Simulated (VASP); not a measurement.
# Re (P6_3/mmc) in VASP: single point with r2SCAN

Aim: the single point of Re with r2SCAN.

Program: VASP 6.6.1. These are calculated values, not measurements. Logs are shortened: lines on timing, memory, paths and dates and some standing lists are left out, and cuts for length are marked.

## (1) The cell of the first run

It takes space group P6_3/mmc (No. 194, hexagonal). Conventional cell: a = 2.760 Å, b = 2.760 Å, c = 4.457 Å, α = 90.00°, β = 90.00°, γ = 120.00°. Re (site symmetry -6m2) has 12 Re at 2.74 to 2.76 Å within 3.6 Å.

## (2) Single point, r2SCAN

Input file POSCAR:

```
Re
1.0
    2.7598270427      0.0000000000      0.0000000000
   -1.3799135213      2.3900803290      0.0000000000
    0.0000000000      0.0000000000      4.4572270928
Re
2
Direct
    0.3333333333      0.6666666667      0.2500000000
    0.6666666667      0.3333333333      0.7500000000
```

Input file INCAR.step1:

```
PREC = Accurate
ENCUT = 660
ISMEAR = -1
SIGMA = 0.1
LREAL = F
LASPH = T
NELM = 120
NBANDS = 14
GGA = PE
ALGO = Normal
EDIFF = 1E-5
LWAVE = T
LCHARG = F
GGA_COMPAT = F
```

Input file INCAR.step2:

```
PREC = Accurate
ENCUT = 660
EDIFF = 1E-6
ISMEAR = -1
SIGMA = 0.1
LREAL = F
LASPH = T
NELM = 120
ALGO = Normal
ISIF = 2
LWAVE = F
LCHARG = T
METAGGA = R2SCAN
LMIXTAU = T
LELF = T
LVHAR = T
NBANDS = 14
ISTART = 1
GGA_COMPAT = F
```

Input file KPOINTS:

```
regular mesh
0
Gamma
  7 7 4
```

Potentials or basis: VASP PAW PBE potentials, release 64 (Re).

The run is started by

```sh
> cat potpaw_PBE.64/Re/POTCAR > POTCAR
> cp INCAR.step1 INCAR
> mpirun -np 1 vasp_std > vasp.out
> cp INCAR.step2 INCAR
> mpirun -np 1 vasp_std > vasp.out
```

OUTCAR:

```text
PREC = Accurate
   ENCUT = 660
   EDIFF = 1E-6
   ISMEAR = -1
   LREAL = F
   LASPH = T
   NELM = 120
   ISIF = 2
   METAGGA = R2SCAN
   ISTART = 1

 ion  position               nearest neighbor table
   1  0.333  0.667  0.250-   2 2.74   2 2.74   2 2.74   2 2.74   2 2.74   2 2.74
   2  0.667  0.333  0.750-   1 2.74   1 2.74   1 2.74   1 2.74   1 2.74   1 2.74

  LATTYP: Found a hexagonal cell.
 ALAT       =     2.7598270427
 C/A-ratio  =     1.6150385600

  Lattice vectors:

 A1 = (   2.7598270427,   0.0000000000,   0.0000000000)
 A2 = (  -1.3799135213,   2.3900803290,   0.0000000000)
 A3 = (   0.0000000000,   0.0000000000,   4.4572270928)

Analysis of symmetry for initial positions (statically):
=====================================================================
 Subroutine PRICEL returns:
 Original cell was already a primitive cell.

 Routine SETGRP: Setting up the symmetry group for a
 hexagonal supercell.

 Subroutine GETGRP returns: Found 24 space group operations
 (whereof 12 operations were pure point group operations)
 out of a pool of 24 trial point group operations.

The static configuration has the point symmetry D_3d.
 The point group associated with its full space group is D_6h.

Analysis of symmetry for dynamics (positions and initial velocities):
=====================================================================
 Subroutine PRICEL returns:
 Original cell was already a primitive cell.

 Routine SETGRP: Setting up the symmetry group for a
 hexagonal supercell.

 Subroutine GETGRP returns: Found 24 space group operations
 (whereof 12 operations were pure point group operations)
 out of a pool of 24 trial point group operations.

The dynamic configuration has the point symmetry D_3d.
 The point group associated with its full space group is D_6h.

 Subroutine INISYM returns: Found 24 space group operations
 (whereof 12 operations are pure point group operations),
 and found     1 'primitive' translations

----------------------------------------------------------------------------------------

                                     Primitive cell

  volume of cell :      29.4008

  direct lattice vectors                    reciprocal lattice vectors
     2.759827043  0.000000000  0.000000000     0.362341547  0.209197990  0.000000000
    -1.379913521  2.390080329  0.000000000     0.000000000  0.418395979  0.000000000
     0.000000000  0.000000000  4.457227093     0.000000000  0.000000000  0.224354734

  length of vectors
     2.759827043  2.759827043  4.457227093     0.418395979  0.418395979  0.224354734

  position of ions in fractional coordinates (direct lattice)
     0.333333333  0.666666667  0.250000000
     0.666666667  0.333333333  0.750000000

  ion indices of the primitive-cell ions
   primitive index   ion index
                 1           1
                 2           2

----------------------------------------------------------------------------------------

 KPOINTS: regular mesh

Automatic generation of k-mesh.
 Grid dimensions read from file:
 generate k-points for:    7    7    4

 Generating k-lattice:

  Cartesian coordinates                     Fractional coordinates (reciprocal lattice)
     0.051763078  0.029885427  0.000000000     0.142857143  0.000000000  0.000000000
     0.000000000  0.059770854  0.000000000     0.000000000  0.142857143  0.000000000
     0.000000000  0.000000000  0.056088684     0.000000000  0.000000000  0.250000000

  Length of vectors
     0.059770854  0.059770854  0.056088684

  Shift w.r.t. Gamma in fractional coordinates (k-lattice)
     0.000000000  0.000000000  0.000000000

 Subroutine IBZKPT returns following result:
 ===========================================

 Found     24 irreducible k-points:

 Following reciprocal coordinates:
            Coordinates               Weight
  0.000000  0.000000  0.000000      1.000000
  0.142857  0.000000  0.000000      6.000000
  0.285714  0.000000  0.000000      6.000000
  0.428571  0.000000  0.000000      6.000000
  0.142857  0.142857  0.000000      6.000000
  0.285714  0.142857  0.000000     12.000000
[... 16 lines left out ...]
  0.428571  0.142857  0.500000      6.000000
  0.285714  0.285714  0.500000      6.000000
   k-points           NKPTS =     24   k-points in BZ     NKDIM =     24   number of bands    NBANDS=     14
   number of dos      NEDOS =    301   number of ions     NIONS =      2
   total plane-waves  NPLWV =  23040
   dimension x,y,z NGX =    24 NGY =   24 NGZ =   40
   dimension x,y,z NGXF=    48 NGYF=   48 NGZF=   80
   ions per type =               2
   NGX,Y,Z   is equivalent  to a cutoff of  14.46, 14.46, 14.92 a.u.
   NGXF,Y,Z  is equivalent  to a cutoff of  28.91, 28.91, 29.84 a.u.
 SYSTEM =  unknown system
   PREC   = accura    normal or accurate (medium, high low for compatibility)
   ISTART =      1    job   : 0-new  1-cont  2-samecut
   ICHARG =      0    charge: 1-file 2-atom 10-const
   ISPIN  =      1    spin polarized calculation?
   LNONCOLLINEAR =      F non collinear calculations
   LSORBIT =      F    spin-orbit coupling
   LASPH  =      T    aspherical Exc in radial PAW
   ENCUT  =  660.0 eV  48.51 Ry    6.96 a.u.   5.78  5.78  9.34*2*pi/ulx,y,z
   NELM   =    120;   NELMIN=  2; NELMDL=  0     # of ELM steps
   EDIFF  = 0.1E-05   stopping-criterion for ELM
   LREAL  =      F    real-space projection
[... 7 lines left out ...]
   TEBEG  =    0.0;   TEEND  =   0.0 temperature during run
   PSTRESS=    0.0 pullay stress
   NELECT =      14.0000    total number of electrons
   NUPDOWN=      -1.0000    fix difference up-down
   EMIN   =  10.00;   EMAX   =-10.00  energy-range for DOS
   EFERMI =   0.00;   METHOD = LEGACY
   ISMEAR =    -1;   SIGMA  =   0.10  broadening in eV -4-tet -1-fermi 0-gaus
   EFERMI_NEDOS =   21; number of points for ismear=-14 and -15
   IALGO  =     38    algorithm
   IMIX   =      4    mixing-type and parameters
     AMIX     =   0.40;   BMIX     =  1.00
     AMIX_MAG =   1.60;   BMIX_MAG =  1.00
  volume/ion in A,a.u.               =      14.70        99.20
  Fermi-wavevector in a.u.,A,eV,Ry     =   1.278393  2.415813 22.235856  1.634289
  Thomas-Fermi vector in A             =   2.410938
   LORBIT       =      0    0 simple, 1 ext, 2 COOP (PROOUT), +10 PAW based schemes
   METAGGA = R2SCAN    functional components
   LHFCALC =     F    Hartree Fock is set to
   AEXX    =    0.0000 exact exchange contribution
   IVDW    =     0    specifies the selected vdW correction
   LEPSILON=     F    determine dielectric tensor
   LRPA    =     F    only Hartree local field effects (RPA)
 non-spin polarized calculation
  energy-cutoff  :      660.00
  volume of cell :       29.40
 maximum number of plane-waves:      1142
 NGX is ok and might be reduce to    24

 number of electron      14.0000000 magnetization

 Free energy of the ion-electron system (eV)
  ---------------------------------------------------
  ext. energy  EPLUGINS =         0.00000000
  ---------------------------------------------------
  free energy    TOTEN  =      -104.93020024 eV

  energy without entropy =     -104.86439831  energy(sigma->0) =     -104.89729927

 E-fermi :   7.7206     XC(G=0): -14.9887

 val. band max:        7.6913994998   @ k =   0.1429   0.0000   0.0000
 cond. band min:       7.7302893640   @ k =   0.1429   0.1429   0.0000
 fundamental gap:      0.0388898642
 Fermi energy:         7.7205530312

 k-point     1 :       0.0000    0.0000    0.0000
  band No.  band energies     occupation
      1      -2.6541      2.00000
      2       0.7647      2.00000
      3       6.0619      2.00000
      4       6.0866      2.00000
      5       6.0866      2.00000
      6       6.9528      1.99907
      7       6.9528      1.99907
      8       7.9267      0.22583
      9       7.9267      0.22583
     10       8.2464      0.01035
     11      11.2364      0.00000
     12      11.2364      0.00000
     13      18.2723      0.00000
     14      22.5193      0.00000

 k-point     2 :       0.1429    0.0000    0.0000
  band No.  band energies     occupation
      1      -1.8099      2.00000
      2       1.5124      2.00000
      3       4.9703      2.00000
      4       6.0348      2.00000
      5       6.3546      2.00000
      6       6.8727      1.99958
      7       7.0884      1.99641
      8       7.3522      1.95096
      9       7.5984      1.54466
     10       7.6914      1.14474
     11      11.5973      0.00000
     12      13.8545      0.00000
     13      18.1566      0.00000
     14      24.2214      0.00000

 k-point     3 :       0.2857    0.0000    0.0000
  band No.  band energies     occupation
      1       0.1523      2.00000
      2       2.2038      2.00000
      3       3.6759      2.00000
      4       4.6452      2.00000
      5       5.9135      2.00000
      6       6.3967      2.00000
      7       6.8372      1.99971
      8       8.9336      0.00001
      9       9.0145      0.00000
     10       9.6586      0.00000
     11      12.0538      0.00000
     12      17.5263      0.00000
     13      17.5638      0.00000
     14      22.2691      0.00000
[... 324 lines left out ...]
 k-point    23 :       0.4286    0.1429    0.5000
  band No.  band energies     occupation
      1       1.6869      2.00000
      2       1.6869      2.00000
      3       3.7946      2.00000
      4       3.7946      2.00000
      5       6.3800      2.00000
      6       6.3800      2.00000
      7       8.6866      0.00013
      8       8.6866      0.00013
      9      11.5803      0.00000
     10      11.5803      0.00000
     11      14.6011      0.00000
     12      14.6011      0.00000
     13      18.7981      0.00000
     14      18.7981      0.00000

 k-point    24 :       0.2857    0.2857    0.5000
  band No.  band energies     occupation
      1       2.5686      2.00000
      2       2.5686      2.00000
      3       4.1290      2.00000
      4       4.1290      2.00000
      5       5.3659      2.00000
      6       5.3659      2.00000
      7       7.6838      1.18164
      8       7.6838      1.18164
      9      11.5235      0.00000
     10      11.5235      0.00000
     11      16.1103      0.00000
     12      16.1103      0.00000
     13      19.4518      0.00000
     14      19.4518      0.00000

------------------------ aborting loop because EDIFF is reached ----------------------------------------

  FORCE on cell =-STRESS in cart. coord.  units (eV):
  Direction    XX          YY          ZZ          XY          YZ          ZX
  --------------------------------------------------------------------------------------
  -------------------------------------------------------------------------------------
  Total       -0.2065408     -0.2065408      0.3209468     -0.0000000      0.0000000      0.0000000
  in kB      -11.2553052    -11.2553052     17.4897846     -0.0000000      0.0000000      0.0000000
  external PRESSURE =      -1.6736086 kB  Pullay stress =       0.0000000 kB

 VOLUME and BASIS-vectors are now :
 -----------------------------------------------------------------------------
  energy-cutoff  :      660.00
  volume of cell :       29.40
      direct lattice vectors                 reciprocal lattice vectors
     2.759827043  0.000000000  0.000000000     0.362341547  0.209197990  0.000000000
    -1.379913521  2.390080329  0.000000000     0.000000000  0.418395979  0.000000000
     0.000000000  0.000000000  4.457227093     0.000000000  0.000000000  0.224354734

 POSITION                                       TOTAL-FORCE (eV/Angst)
 -----------------------------------------------------------------------------------
     -0.00000      1.59339      1.11431        -0.000000      0.000000      0.000000
      1.37991      0.79669      3.34292         0.000000     -0.000000      0.000000
 -----------------------------------------------------------------------------------
    total drift:                               -0.000000      0.000000     -0.000000

  FREE ENERGIE OF THE ION-ELECTRON SYSTEM (eV)
  ---------------------------------------------------
  free  energy   TOTEN  =      -104.9302002350 eV

  energy  without entropy=     -104.8643983096  energy(sigma->0) =     -104.89729927
```

It took 60 s on 1 thread of Intel Xeon 8481C, shared host; peak memory 0.17 GiB.

Results:

* Free energy: -104.9302 eV
* Pressure: -0.2 GPa
* Band gap on the k mesh: zero (bands 7 and 8 overlap by 2.74 eV)

Levels at points of the mesh, in eV from the Fermi level:
```tsv
k point	band 4	band 5	band 6	band 7	band 8	band 9	band 10	band 11
(0.00, 0.00, 0.00)	-1.63	-1.63	-0.77	-0.77	0.21	0.21	0.53	3.52
(0.00, 0.00, 0.50)	-2.53	-1.77	-1.77	-1.77	-1.77	2.66	2.66	2.66
```

Caveat: the k points lie up to 0.38 Å⁻¹ apart, too coarse for converged energies and pressures of a metal; the PAW data sets were made with another functional, which shifts forces and pressure a little; spin-orbit coupling is left out, which moves the levels of the heavy elements.

The gap in the log of VASP goes by the Fermi energy; the results here count the filled bands.